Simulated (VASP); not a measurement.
# GaN (r.bp) in VASP: single point with PBEsol

Aim: the single point of GaN (r.bp) with PBEsol.

Program: VASP 6.6.1. These are calculated values, not measurements. Logs are shortened: lines on timing, memory, paths and dates and some standing lists are left out, and cuts for length are marked.

### Step 1. The cell of the first run

The cell holds a slab with vacuum, 2 atoms: a = 3.175 Å, b = 3.175 Å, c = 21.320 Å, α = 90.00°, β = 90.00°, γ = 120.00°.

### Step 2. Single point, PBEsol

INCAR reads:

```
PREC     = Accurate       # precision mode
ENCUT    = 520            # plane-wave cutoff, eV
EDIFF    = 1E-6           # SCF threshold, eV
ISMEAR   = 0              # smearing method
SIGMA    = 0.04           # smearing width, eV
LREAL    = F              # projectors in reciprocal space
LASPH    = T              # aspherical terms in the spheres
NELM     = 120            # most SCF steps
ALGO     = Normal         # electronic algorithm
ISIF     = 2              # what is computed and relaxed
LWAVE    = F              # write WAVECAR
LCHARG   = F              # write CHGCAR
LDIPOL   = T            
IDIPOL   = 3            
DIPOL    = 0.5 0.5 0.646
GGA      = PS             # functional
NBANDS   = 16             # bands
GGA_COMPAT= F            
NELMDL   = -8
```

KPOINTS reads:

```
Automatic mesh
0
Gamma
  12 12 1
```

POSCAR reads:

```
GaN
1.0
    3.1753882947      0.0000000000      0.0000000000
   -1.5876941474      2.7499669301      0.0000000000
    0.0000000000      0.0000000000     21.3200000000
Ga N
1 1
Direct
    0.3333333333      0.6666666667      0.6461329690
    0.0000000000      0.0000000000      0.6468401061
```

Potentials or basis: VASP PAW PBE potentials, release 64 (Ga_d, N).

Launch:

```console
$ cat potpaw_PBE.64/Ga_d/POTCAR potpaw_PBE.64/N/POTCAR > POTCAR
$ mpirun -np 1 vasp_std > vasp.out
```

OUTCAR:

```text
PREC = Accurate
   ENCUT = 520
   EDIFF = 1E-6
   ISMEAR = 0
   LREAL = F
   LASPH = T
   NELM = 120
   ISIF = 2
   GGA = PS
   NELMDL = -8

 ion  position               nearest neighbor table
   1  0.333  0.667  0.646-   2 1.83   2 1.83   2 1.83
   2  0.000  0.000  0.647-   1 1.83   1 1.83   1 1.83

  LATTYP: Found a hexagonal cell.
 ALAT       =     3.1753882947
 C/A-ratio  =     6.7141395072

  Lattice vectors:

 A1 = (   3.1753882947,   0.0000000000,   0.0000000000)
 A2 = (  -1.5876941474,   2.7499669301,   0.0000000000)
 A3 = (   0.0000000000,   0.0000000000,  21.3200000000)

Analysis of symmetry for initial positions (statically):
=====================================================================
 Subroutine PRICEL returns:
 Original cell was already a primitive cell.

 Routine SETGRP: Setting up the symmetry group for a
 hexagonal supercell.

 Subroutine GETGRP returns: Found  6 space group operations
 (whereof  6 operations were pure point group operations)
 out of a pool of 24 trial point group operations.

The static configuration has the point symmetry C_3v.

Analysis of symmetry for dynamics (positions and initial velocities):
=====================================================================
 Subroutine PRICEL returns:
 Original cell was already a primitive cell.

 Routine SETGRP: Setting up the symmetry group for a
 hexagonal supercell.

 Subroutine GETGRP returns: Found  6 space group operations
 (whereof  6 operations were pure point group operations)
 out of a pool of 24 trial point group operations.

The dynamic configuration has the point symmetry C_3v.

 Subroutine INISYM returns: Found  6 space group operations
 (whereof  6 operations are pure point group operations),
 and found     1 'primitive' translations

----------------------------------------------------------------------------------------

                                     Primitive cell

  volume of cell :     186.1708

  direct lattice vectors                    reciprocal lattice vectors
     3.175388295  0.000000000  0.000000000     0.314922116  0.181820368  0.000000000
    -1.587694147  2.749966930  0.000000000     0.000000000  0.363640737  0.000000000
     0.000000000  0.000000000 21.320000000     0.000000000  0.000000000  0.046904315

  length of vectors
     3.175388295  3.175388295 21.320000000     0.363640737  0.363640737  0.046904315

  position of ions in fractional coordinates (direct lattice)
     0.333333333  0.666666667  0.646132969
     0.000000000  0.000000000  0.646840106

  ion indices of the primitive-cell ions
   primitive index   ion index
                 1           1
                 2           2

----------------------------------------------------------------------------------------

 KPOINTS: Automatic mesh

Automatic generation of k-mesh.
 Grid dimensions read from file:
 generate k-points for:   12   12    1

 Generating k-lattice:

  Cartesian coordinates                     Fractional coordinates (reciprocal lattice)
     0.026243510  0.015151697  0.000000000     0.083333333  0.000000000  0.000000000
     0.000000000  0.030303395  0.000000000     0.000000000  0.083333333  0.000000000
     0.000000000  0.000000000  0.046904315     0.000000000  0.000000000  1.000000000

  Length of vectors
     0.030303395  0.030303395  0.046904315

  Shift w.r.t. Gamma in fractional coordinates (k-lattice)
     0.000000000  0.000000000  0.000000000

 Subroutine IBZKPT returns following result:
 ===========================================

 Found     19 irreducible k-points:

 Following reciprocal coordinates:
            Coordinates               Weight
  0.000000  0.000000  0.000000      1.000000
  0.083333  0.000000  0.000000      6.000000
  0.166667 -0.000000  0.000000      6.000000
  0.250000  0.000000  0.000000      6.000000
  0.333333 -0.000000  0.000000      6.000000
  0.416667 -0.000000  0.000000      6.000000
[... 11 lines left out ...]
  0.333333  0.250000  0.000000     12.000000
  0.333333  0.333333  0.000000      2.000000
   k-points           NKPTS =     19   k-points in BZ     NKDIM =     19   number of bands    NBANDS=     16
   number of dos      NEDOS =    301   number of ions     NIONS =      2
   total plane-waves  NPLWV =  92160
   dimension x,y,z NGX =    24 NGY =   24 NGZ =  160
   dimension x,y,z NGXF=    48 NGYF=   48 NGZF=  320
   ions per type =               1   1
   NGX,Y,Z   is equivalent  to a cutoff of  12.57, 12.57, 12.48 a.u.
   NGXF,Y,Z  is equivalent  to a cutoff of  25.13, 25.13, 24.95 a.u.
 SYSTEM =  unknown system
   PREC   = accura    normal or accurate (medium, high low for compatibility)
   ISTART =      0    job   : 0-new  1-cont  2-samecut
   ICHARG =      2    charge: 1-file 2-atom 10-const
   ISPIN  =      1    spin polarized calculation?
   LNONCOLLINEAR =      F non collinear calculations
   LSORBIT =      F    spin-orbit coupling
   LASPH  =      T    aspherical Exc in radial PAW
   ENCUT  =  520.0 eV  38.22 Ry    6.18 a.u.   5.90  5.90 39.64*2*pi/ulx,y,z
   NELM   =    120;   NELMIN=  2; NELMDL= -8     # of ELM steps
   EDIFF  = 0.1E-05   stopping-criterion for ELM
   LREAL  =      F    real-space projection
   EDIFFG = 0.1E-04   stopping-criterion for IOM
   NSW    =      0    number of steps for IOM
   IBRION =     -1    ionic relax: 0-MD 1-quasi-New 2-CG
   NFREE  =      0    steps in history (QN), initial steepest desc. (CG)
   ISIF   =      2    stress and relaxation
   ISYM   =      2    0-nonsym 1-usesym 2-fastsym
   POTIM  = 0.5000    time-step for ionic-motion
   TEBEG  =    0.0;   TEEND  =   0.0 temperature during run
   PSTRESS=    0.0 pullay stress
   NELECT =      18.0000    total number of electrons
   NUPDOWN=      -1.0000    fix difference up-down
   EMIN   =  10.00;   EMAX   =-10.00  energy-range for DOS
   EFERMI =   0.00;   METHOD = LEGACY
   ISMEAR =     0;   SIGMA  =   0.04  broadening in eV -4-tet -1-fermi 0-gaus
   EFERMI_NEDOS =   21; number of points for ismear=-14 and -15
   IALGO  =     38    algorithm
   IMIX   =      4    mixing-type and parameters
     AMIX     =   0.40;   BMIX     =  1.00
     AMIX_MAG =   1.60;   BMIX_MAG =  1.00
  volume/ion in A,a.u.               =      93.09       628.17
  Fermi-wavevector in a.u.,A,eV,Ry     =   0.751384  1.419909  7.681545  0.564578
  Thomas-Fermi vector in A             =   1.848353
   LORBIT       =      0    0 simple, 1 ext, 2 COOP (PROOUT), +10 PAW based schemes
   GGA     = PS    functional components
   LHFCALC =     F    Hartree Fock is set to
   AEXX    =    0.0000 exact exchange contribution
   IVDW    =     0    specifies the selected vdW correction
   LEPSILON=     F    determine dielectric tensor
   LRPA    =     F    only Hartree local field effects (RPA)
 non-spin polarized calculation
 Gauss-broadening in eV      SIGMA  =   0.04
  energy-cutoff  :      520.00
  volume of cell :      186.17
 maximum number of plane-waves:      5038
 NGX is ok and might be reduce to    24
   NGX = 11   NGY = 11   NGZ = 79

 dipolmoment           0.000000      0.000000     -0.000001 electrons x Angstroem

 number of electron      18.0000002 magnetization

 dipolmoment           0.000000      0.000000      0.004372 electrons x Angstroem

 Free energy of the ion-electron system (eV)
  ---------------------------------------------------
  ext. energy  EPLUGINS =         0.00000000
  ---------------------------------------------------
  free energy    TOTEN  =       -12.25467521 eV

  energy without entropy =      -12.25467521  energy(sigma->0) =      -12.25467521

 E-fermi :  -3.9311     XC(G=0):  -2.0874

 val. band max:       -4.1358714341   @ k =   0.3333   0.3333   0.0000
 cond. band min:      -1.7598859466   @ k =   0.0000   0.0000   0.0000
 fundamental gap:      2.3759854875
 Fermi energy:        -3.9311456996

 k-point     1 :       0.0000    0.0000    0.0000
  band No.  band energies     occupation
      1     -19.5227      2.00000
      2     -17.4453      2.00000
      3     -17.4453      2.00000
      4     -17.1449      2.00000
      5     -17.1449      2.00000
      6     -16.4876      2.00000
[... 8 lines left out ...]
     15       3.0213      0.00000
     16       3.3660      0.00000

 k-point     2 :       0.0833    0.0000    0.0000
  band No.  band energies     occupation
      1     -19.4647      2.00000
      2     -17.4477      2.00000
      3     -17.4235      2.00000
      4     -17.1546      2.00000
      5     -17.1463      2.00000
      6     -16.4525      2.00000
[... 8 lines left out ...]
     15       3.1802      0.00000
     16       3.4349      0.00000

 k-point     3 :       0.1667   -0.0000    0.0000
  band No.  band energies     occupation
      1     -19.3101      2.00000
      2     -17.4470      2.00000
      3     -17.3633      2.00000
      4     -17.1808      2.00000
      5     -17.1500      2.00000
      6     -16.3412      2.00000
[... 8 lines left out ...]
     15       3.6181      0.00000
     16       3.6388      0.00000

 k-point     4 :       0.2500    0.0000    0.0000
  band No.  band energies     occupation
      1     -19.1134      2.00000
      2     -17.4269      2.00000
      3     -17.2786      2.00000
      4     -17.2156      2.00000
      5     -17.1552      2.00000
      6     -16.1351      2.00000
[... 8 lines left out ...]
     15       4.0016      0.00000
     16       4.1570      0.00000
[... 229 lines left out ...]
 k-point    17 :       0.2500    0.2500    0.0000
  band No.  band energies     occupation
      1     -18.7832      2.00000
      2     -17.3958      2.00000
      3     -17.2612      2.00000
      4     -17.1870      2.00000
      5     -17.1197      2.00000
      6     -15.2832      2.00000
[... 8 lines left out ...]
     15       5.5985      0.00000
     16       5.7156      0.00000

 k-point    18 :       0.3333    0.2500    0.0000
  band No.  band energies     occupation
      1     -18.7331      2.00000
      2     -17.3820      2.00000
      3     -17.2654      2.00000
      4     -17.1964      2.00000
      5     -17.1072      2.00000
      6     -15.0113      2.00000
[... 8 lines left out ...]
     15       6.4903      0.00000
     16       6.6009      0.00000

 k-point    19 :       0.3333    0.3333    0.0000
  band No.  band energies     occupation
      1     -18.7118      2.00000
      2     -17.3836      2.00000
      3     -17.2626      2.00000
      4     -17.2043      2.00000
      5     -17.1071      2.00000
      6     -14.8981      2.00000
[... 8 lines left out ...]
     15       7.2954      0.00000
     16       7.6501      0.00000

------------------------ aborting loop because EDIFF is reached ----------------------------------------

 vacuum level on the upper side and lower side of the slab       (xc-potential included)        -0.090        -0.178

  FORCE on cell =-STRESS in cart. coord.  units (eV):
  Direction    XX          YY          ZZ          XY          YZ          ZX
  --------------------------------------------------------------------------------------
  -------------------------------------------------------------------------------------
  Total        0.1448845      0.1448845     -0.0134479     -0.0000000      0.0000000      0.0000000
  in kB        1.2468691      1.2468691     -0.1157318     -0.0000000      0.0000000      0.0000000
  external PRESSURE =       0.7926688 kB  Pullay stress =       0.0000000 kB

 VOLUME and BASIS-vectors are now :
 -----------------------------------------------------------------------------
  energy-cutoff  :      520.00
  volume of cell :      186.17
      direct lattice vectors                 reciprocal lattice vectors
     3.175388295  0.000000000  0.000000000     0.314922116  0.181820368  0.000000000
    -1.587694147  2.749966930  0.000000000     0.000000000  0.363640737  0.000000000
     0.000000000  0.000000000 21.320000000     0.000000000  0.000000000  0.046904315

 POSITION                                       TOTAL-FORCE (eV/Angst)
 -----------------------------------------------------------------------------------
     -0.00000      1.83331     13.77555         0.000000      0.000000      0.056466
      0.00000      0.00000     13.79063        -0.000000     -0.000000     -0.056466
 -----------------------------------------------------------------------------------
    total drift:                               -0.000006      0.000004     -0.000618

  FREE ENERGIE OF THE ION-ELECTRON SYSTEM (eV)
  ---------------------------------------------------
  free  energy   TOTEN  =       -12.2546752129 eV

  energy  without entropy=      -12.2546752129  energy(sigma->0) =      -12.25467521

 vacuum level on the upper side and lower side of the slab         1.157         1.067
```

Run time: 3 min. Hardware: 1 thread of Intel Xeon 8259CL, shared host; peak memory 0.31 GiB.

What came out:

- Free energy: -12.2547 eV
- Largest force: 0.056 eV/Å
- Band gap on the k mesh: 2.38 eV, indirect (least direct gap 2.61 eV)

Forces on the atoms (eV/Å):
```
Ga   0.000  0.000  0.056
N    0.000  0.000 -0.056
```

Caveat: the PAW data sets were made with another functional, which shifts forces and pressure a little.
